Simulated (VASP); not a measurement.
A run of VASP 6.6.1:

File POSCAR:

```
AlAs
1.0
    0.0000000000      2.8389251757      2.8389251757
    2.8389251757      0.0000000000      2.8389251757
    2.8389251757      2.8389251757      0.0000000000
Al As
1 1
Direct
    0.0000000000      0.0000000000      0.0000000000
    0.2500000000      0.2500000000      0.2500000000
```

INCAR.step1

```
SYSTEM = AlAs
  PREC = Accurate
  ENCUT = 550
  ISMEAR = 0
  SIGMA = 0.01
  LREAL = .FALSE.
  LASPH = .TRUE.
  NELM = 120
  NBANDS = 11
  GGA = PE
  ALGO = Normal
  EDIFF = 1E-5
  LWAVE = .TRUE.
  LCHARG = .FALSE.
  GGA_COMPAT = .FALSE.
```

Contents of INCAR.step2:

```
SYSTEM = AlAs
  PREC = Accurate
  ENCUT = 550
  EDIFF = 1E-6
  ISMEAR = 0
  SIGMA = 0.01
  LREAL = .FALSE.
  LASPH = .TRUE.
  NELM = 120
  ALGO = Normal
  ISIF = 2
  LWAVE = .FALSE.
  LCHARG = .FALSE.
  METAGGA = R2SCAN
  LMIXTAU = .TRUE.
  NBANDS = 11
  ISTART = 1
  GGA_COMPAT = .FALSE.
```

File KPOINTS:

```
Automatic mesh
0
G
  4 4 4
  0 0 0
```

Potentials or basis: VASP PAW PBE potentials, release 64 (Al, As).

Run with:

```sh
$ cat potpaw_PBE.64/Al/POTCAR potpaw_PBE.64/As/POTCAR > POTCAR
$ cp INCAR.step1 INCAR
$ mpirun -np 1 vasp_std > vasp.out
$ cp INCAR.step2 INCAR
$ mpirun -np 1 vasp_std > vasp.out
```

Hardware: 1 thread of Intel(R) Xeon(R) 6975P-C (Granite Rapids), with other jobs on the host.

Problem. How long does it take, and how much memory?

Solution. It took 12 s on 1 thread of Intel(R) Xeon(R) 6975P-C (Granite Rapids), on a shared host, peak memory 0.18 GiB. Counts: k points 8.
